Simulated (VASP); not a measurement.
# Se (Im-3m) in VASP: notebook, part 2 of 3

VASP 6.6.1. Earlier steps stand in the parts before.

## Step 3: Single point, PBEsol

File INCAR:

```
SYSTEM = Se
PREC = Accurate
ENCUT = 500
EDIFF = 1E-6
ISMEAR = 0
SIGMA = 0.1
LREAL = .FALSE.
LASPH = .TRUE.
NELM = 120
ALGO = Normal
ISIF = 2
LWAVE = .FALSE.
LCHARG = .FALSE.
GGA = PS
NBANDS = 9
GGA_COMPAT = .FALSE.
```

File KPOINTS:

```
Automatic mesh
0
G
  20 20 20
  0 0 0
```

File POSCAR:

```
Se
1.0
   -1.3494658510      1.3494658510      1.3494658510
    1.3494658510     -1.3494658510      1.3494658510
    1.3494658510      1.3494658510     -1.3494658510
Se
1
Direct
    0.0000000000      0.0000000000      0.0000000000
```

Potentials or basis: VASP PAW PBE potentials, release 64 (Se).

Run with:

```sh
> cat potpaw_PBE.64/Se/POTCAR > POTCAR
> mpirun -np 1 vasp_std > vasp.out
```

OUTCAR:

```text
SYSTEM = Se
   PREC = Accurate
   ENCUT = 500
   EDIFF = 1E-6
   ISMEAR = 0
   LREAL = .FALSE.
   LASPH = .TRUE.
   NELM = 120
   ISIF = 2
   GGA = PS

 ion  position               nearest neighbor table
   1  0.000  0.000  0.000-

  LATTYP: Found a body centered cubic cell.
 ALAT       =     2.6989317020

  Lattice vectors:

 A1 = (  -1.3494658510,   1.3494658510,   1.3494658510)
 A2 = (   1.3494658510,  -1.3494658510,   1.3494658510)
 A3 = (   1.3494658510,   1.3494658510,  -1.3494658510)

Analysis of symmetry for initial positions (statically):
=====================================================================
 Subroutine PRICEL returns:
 Original cell was already a primitive cell.

 Routine SETGRP: Setting up the symmetry group for a
 body centered cubic supercell.

 Subroutine GETGRP returns: Found 48 space group operations
 (whereof 48 operations were pure point group operations)
 out of a pool of 48 trial point group operations.

The static configuration has the point symmetry O_h .

Analysis of symmetry for dynamics (positions and initial velocities):
=====================================================================
 Subroutine PRICEL returns:
 Original cell was already a primitive cell.

 Routine SETGRP: Setting up the symmetry group for a
 body centered cubic supercell.

 Subroutine GETGRP returns: Found 48 space group operations
 (whereof 48 operations were pure point group operations)
 out of a pool of 48 trial point group operations.

The dynamic configuration has the point symmetry O_h .

 Subroutine INISYM returns: Found 48 space group operations
 (whereof 48 operations are pure point group operations),
 and found     1 'primitive' translations

----------------------------------------------------------------------------------------

                                     Primitive cell

  volume of cell :       9.8298

  direct lattice vectors                    reciprocal lattice vectors
    -1.349465851  1.349465851  1.349465851     0.000000000  0.370516971  0.370516971
     1.349465851 -1.349465851  1.349465851     0.370516971  0.000000000  0.370516971
     1.349465851  1.349465851 -1.349465851     0.370516971  0.370516971  0.000000000

  length of vectors
     2.337343417  2.337343417  2.337343417     0.523990126  0.523990126  0.523990126

  position of ions in fractional coordinates (direct lattice)
     0.000000000  0.000000000  0.000000000

  ion indices of the primitive-cell ions
   primitive index   ion index
                 1           1

----------------------------------------------------------------------------------------

 KPOINTS: Automatic mesh

Automatic generation of k-mesh.
 Grid dimensions read from file:
 generate k-points for:   20   20   20

 Generating k-lattice:

  Cartesian coordinates                     Fractional coordinates (reciprocal lattice)
     0.000000000  0.018525849  0.018525849     0.050000000  0.000000000  0.000000000
     0.018525849  0.000000000  0.018525849     0.000000000  0.050000000  0.000000000
     0.018525849  0.018525849  0.000000000     0.000000000  0.000000000  0.050000000

  Length of vectors
     0.026199506  0.026199506  0.026199506

  Shift w.r.t. Gamma in fractional coordinates (k-lattice)
     0.000000000  0.000000000  0.000000000

 Subroutine IBZKPT returns following result:
 ===========================================

 Found    256 irreducible k-points:

 Following reciprocal coordinates:
            Coordinates               Weight
  0.000000  0.000000  0.000000      1.000000
  0.050000  0.000000  0.000000     12.000000
  0.100000  0.000000  0.000000     12.000000
  0.150000  0.000000  0.000000     12.000000
  0.200000  0.000000  0.000000     12.000000
  0.250000  0.000000  0.000000     12.000000
[... 16 lines left out ...]
  0.200000  0.100000 -0.000000     48.000000
  0.250000  0.100000  0.000000     48.000000
 [... further k-points ...]
   k-points           NKPTS =    256   k-points in BZ     NKDIM =    256   number of bands    NBANDS=      9
   number of dos      NEDOS =    301   number of ions     NIONS =      1
   total plane-waves  NPLWV =   5832
   dimension x,y,z NGX =    18 NGY =   18 NGZ =   18
   dimension x,y,z NGXF=    36 NGYF=   36 NGZF=   36
   ions per type =               1
   NGX,Y,Z   is equivalent  to a cutoff of  12.80, 12.80, 12.80 a.u.
   NGXF,Y,Z  is equivalent  to a cutoff of  25.61, 25.61, 25.61 a.u.
 SYSTEM =  Se
   PREC   = accura    normal or accurate (medium, high low for compatibility)
   ISTART =      0    job   : 0-new  1-cont  2-samecut
   ICHARG =      2    charge: 1-file 2-atom 10-const
   ISPIN  =      1    spin polarized calculation?
   LNONCOLLINEAR =      F non collinear calculations
   LSORBIT =      F    spin-orbit coupling
   LASPH  =      T    aspherical Exc in radial PAW
   ENCUT  =  500.0 eV  36.75 Ry    6.06 a.u.   4.26  4.26  4.26*2*pi/ulx,y,z
   NELM   =    120;   NELMIN=  2; NELMDL= -5     # of ELM steps
   EDIFF  = 0.1E-05   stopping-criterion for ELM
   LREAL  =      F    real-space projection
   EDIFFG = 0.1E-04   stopping-criterion for IOM
   NSW    =      0    number of steps for IOM
   IBRION =     -1    ionic relax: 0-MD 1-quasi-New 2-CG
   NFREE  =      0    steps in history (QN), initial steepest desc. (CG)
   ISIF   =      2    stress and relaxation
   ISYM   =      2    0-nonsym 1-usesym 2-fastsym
   POTIM  = 0.5000    time-step for ionic-motion
   TEBEG  =    0.0;   TEEND  =   0.0 temperature during run
   PSTRESS=    0.0 pullay stress
   NELECT =       6.0000    total number of electrons
   NUPDOWN=      -1.0000    fix difference up-down
   EMIN   =  10.00;   EMAX   =-10.00  energy-range for DOS
   EFERMI =   0.00;   METHOD = LEGACY
   ISMEAR =     0;   SIGMA  =   0.10  broadening in eV -4-tet -1-fermi 0-gaus
   EFERMI_NEDOS =   21; number of points for ismear=-14 and -15
   IALGO  =     38    algorithm
   IMIX   =      4    mixing-type and parameters
     AMIX     =   0.40;   BMIX     =  1.00
     AMIX_MAG =   1.60;   BMIX_MAG =  1.00
  volume/ion in A,a.u.               =       9.83        66.33
  Fermi-wavevector in a.u.,A,eV,Ry     =   1.388705  2.624272 26.238859  1.928502
  Thomas-Fermi vector in A             =   2.512806
   LORBIT       =      0    0 simple, 1 ext, 2 COOP (PROOUT), +10 PAW based schemes
   GGA     = PS    functional components
   LHFCALC =     F    Hartree Fock is set to
   AEXX    =    0.0000 exact exchange contribution
   IVDW    =     0    specifies the selected vdW correction
   LEPSILON=     F    determine dielectric tensor
   LRPA    =     F    only Hartree local field effects (RPA)
 non-spin polarized calculation
 Gauss-broadening in eV      SIGMA  =   0.10
  energy-cutoff  :      500.00
  volume of cell :        9.83
 maximum number of plane-waves:       258
 NGX is ok and might be reduce to    18

 number of electron       5.9999999 magnetization

 Free energy of the ion-electron system (eV)
  ---------------------------------------------------
  ext. energy  EPLUGINS =         0.00000000
  ---------------------------------------------------
  free energy    TOTEN  =         0.74450916 eV

  energy without entropy =        0.74625249  energy(sigma->0) =        0.74538082

 E-fermi :  17.7815     XC(G=0): -14.2334

 val. band max:       17.7774920739   @ k =  -0.3500   0.3500   0.1000
 cond. band min:      17.7992832727   @ k =   0.3000   0.1500   0.0500
 fundamental gap:      0.0217911988
 Fermi energy:        17.7815295683

 k-point     1 :       0.0000    0.0000    0.0000
  band No.  band energies     occupation
      1      -8.4237      2.00000
      2      26.8106      0.00000
      3      26.8106      0.00000
      4      26.8106      0.00000
      5      32.3133      0.00000
      6      32.3133      0.00000
      7      32.3133      0.00000
      8      36.1511      0.00000
      9      36.1511      0.00000

 k-point     2 :       0.0500    0.0000    0.0000
  band No.  band energies     occupation
      1      -8.3198      2.00000
      2      25.8309      0.00000
      3      26.2190      0.00000
      4      26.6675      0.00000
      5      31.6485      0.00000
      6      32.1169      0.00000
      7      33.0683      0.00000
      8      34.5844      0.00000
      9      35.0431      0.00000
[... 253 lines left out ...]
 k-point    24 :       0.2500    0.1000    0.0000
  band No.  band energies     occupation
      1      -4.3711      2.00000
      2      12.0808      2.00000
      3      17.8276      0.51433
      4      21.7330      0.00000
      5      27.9136      0.00000
      6      30.3784      0.00000
      7      34.4012      0.00000
      8      40.6465      0.00000
      9      43.1204      0.00000

 [... further k-points ...]
[... 5 lines left out ...]
  --------------------------------------------------------------------------------------
  -------------------------------------------------------------------------------------
  Total       15.6594821     15.6594821     15.6594821      0.0000000     -0.0000000     -0.0000000
  in kB     2552.3621141   2552.3621141   2552.3621141      0.0000000     -0.0000000     -0.0000000
  external PRESSURE =    2552.3621141 kB  Pullay stress =       0.0000000 kB

 VOLUME and BASIS-vectors are now :
 -----------------------------------------------------------------------------
  energy-cutoff  :      500.00
  volume of cell :        9.83
      direct lattice vectors                 reciprocal lattice vectors
    -1.349465851  1.349465851  1.349465851     0.000000000  0.370516971  0.370516971
     1.349465851 -1.349465851  1.349465851     0.370516971  0.000000000  0.370516971
     1.349465851  1.349465851 -1.349465851     0.370516971  0.370516971  0.000000000

 POSITION                                       TOTAL-FORCE (eV/Angst)
 -----------------------------------------------------------------------------------
      0.00000      0.00000      0.00000         0.000000     -0.000000      0.000000
 -----------------------------------------------------------------------------------
    total drift:                                0.000000     -0.000000      0.000000

  FREE ENERGIE OF THE ION-ELECTRON SYSTEM (eV)
  ---------------------------------------------------
  free  energy   TOTEN  =         0.7445091628 eV

  energy  without entropy=        0.7462524868  energy(sigma->0) =        0.74538082
```

Wall time 12 s (1 thread of Intel Xeon 8259CL, shared host); peak memory 0.14 GiB.

Results:

```
Free energy            : 0.7445 eV
Pressure               : 255.2 GPa
Band gap on the k mesh : zero (bands 3 and 4 overlap by 18.69 eV)
```

Levels at points of the mesh, in eV from the Fermi level:
```tsv
k point	band 1	band 2	band 3	band 4	band 5	band 6	band 7	band 8
(0.00, 0.00, 0.00)	-26.21	9.03	9.03	9.03	14.53	14.53	14.53	18.37
(0.50, 0.00, 0.00)	-16.50	-15.04	0.71	4.32	7.04	8.57	23.57	25.32
(0.50, 0.50, 0.50)	-7.25	-7.25	-7.25	-6.94	-0.76	-0.76	32.19	32.31
```

Caveat: the cell stands under pressure; the PAW data sets were made with another functional, which shifts forces and pressure a little.

[end of part 2 of 3]

The gap in the log of VASP goes by the Fermi energy; the results here count the filled bands.